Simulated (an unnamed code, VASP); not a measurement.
# Zn in VASP and in the unnamed code

INCAR

```
ALGO = Normal ; EDIFF = 1E-7
ENCUT = 520 ; GGA = CA
ISIF = 2 ; ISMEAR = -1
LASPH = T ; LCHARG = F
LREAL = F ; LWAVE = F
NBANDS = 19 ; NELM = 80
PREC = Accurate ; SIGMA = 0.1
```

File KPOINTS:

```
k-points
0
Gamma
  11 11 11
```

The input POSCAR:

```
Zn
1.0
    0.0000000000      2.8111171108      2.8111171108
    2.8111171108      0.0000000000      2.8111171108
    2.8111171108      2.8111171108      0.0000000000
Zn
2
Direct
    0.1250000000      0.1250000000      0.1250000000
    0.8750000000      0.8750000000      0.8750000000
```

Input for the unnamed code:

```yaml
crystal:
  lattice:
    - [0.0, 2.8111171108, 2.8111171108]
    - [2.8111171108, 0.0, 2.8111171108]
    - [2.8111171108, 2.8111171108, 0.0]
  atoms:
    - { symbol: Zn, position: [0.125, 0.125, 0.125] }
    - { symbol: Zn, position: [0.875, 0.875, 0.875] }
hamiltonian:
  xc: lda
  pseudopotentials:
    kind: paw
    paw:
      Zn: "pseudopotentials/Zn.paw"
basis:
  ecutwfc: 420
  fft_grid_basis: typed
kpoints:
  mp_grid: { grid: [11, 11, 11], shift: [0, 0, 0] }
magnetization:
  spin_polarized: false
scf:
  occupations: { method: fermi_dirac, width: 0.1 }
  lower_state_search: "off"
output:
  stress: true
```

Alike in both runs: task single point; functional LDA; k mesh 11 × 11 × 11; occupations fermi-dirac, width 0.1 eV; no spin polarisation.

|  | VASP | unnamed code |
| --- | --- | --- |
| version | VASP 6.6.1 | unnamed code |
| potentials or method | VASP PAW LDA potentials, release 64 (Zn), cutoff 520 eV | plane waves (420 eV) with PAW, scalar-relativistic |
| valence electrons in the cell | 24 | 24 |

VASP gave:

* pressure (GPa): -1.2

Problem. What did the unnamed code give for the same quantities?

Solution. Pressure (GPa): -1.5.

LDA's correlation is that of Perdew and Zunger in VASP and of Perdew and Wang (1992) in the unnamed code.

Time and hardware:

- unnamed code: 0.47 s of wall time on 2 threads of an AMD EPYC 9R45 (Zen 5), started by `dft run input.yaml --threads 2 --pin off --max-ram 5120MiB --backend cpu --events-out ev --progress --plain --runs-dir out`.

Each time is that of a single run on a shared host, so it is rough. A time includes anything else that the run computed. The unnamed code was a development build.
